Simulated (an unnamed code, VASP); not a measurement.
**One calculation of Sr, two programs**

```
Sr
1.0
    11.83607    0.00000    0.00000
    -5.91803   10.25033    0.00000
     0.00000    0.00000    3.81000
Sr
1
Direct
  0.00000 0.00000 0.00000
```

Alike in both runs: task single point; functional LDA; k mesh 6 × 6 × 8; occupations gaussian, width 0.05 eV; no spin polarisation.

|  | VASP | unnamed code |
| --- | --- | --- |
| version | VASP 6.6.1 | unnamed code |
| potentials or method | VASP PAW LDA potentials, release 64 (Sr_sv) | scalar-relativistic, plane waves, PAW |
| plane-wave cutoff (eV) | 520 | 420 |
| valence electrons in the cell | 10 | 10 |

The unnamed code gave:

- gap on the k mesh at the Fermi level (eV): none
- pressure (GPa): 0.1
- traceless stress, the component that is largest in VASP (GPa): 0.27

Estimate VASP's values.

gap on the k mesh at the Fermi level (eV): none; pressure (GPa): 0.1; traceless stress, the component that is largest in VASP (GPa): 0.28.

LDA's correlation is that of Perdew and Zunger in VASP and of Perdew and Wang (1992) in the unnamed code. A gap of «none» marks a metal or a gap that the smearing closes.

Run times:

- unnamed code: 4.7 s of wall time on 1 thread (processor not recorded), started by `dft run input.yaml --threads 1 --pin off --max-ram 1228MiB --backend cpu --events-out ev --progress --plain --runs-dir out`.

Each time is that of a single run on a shared host, so it is rough. A time includes anything else that the run computed. The unnamed code was a development build.
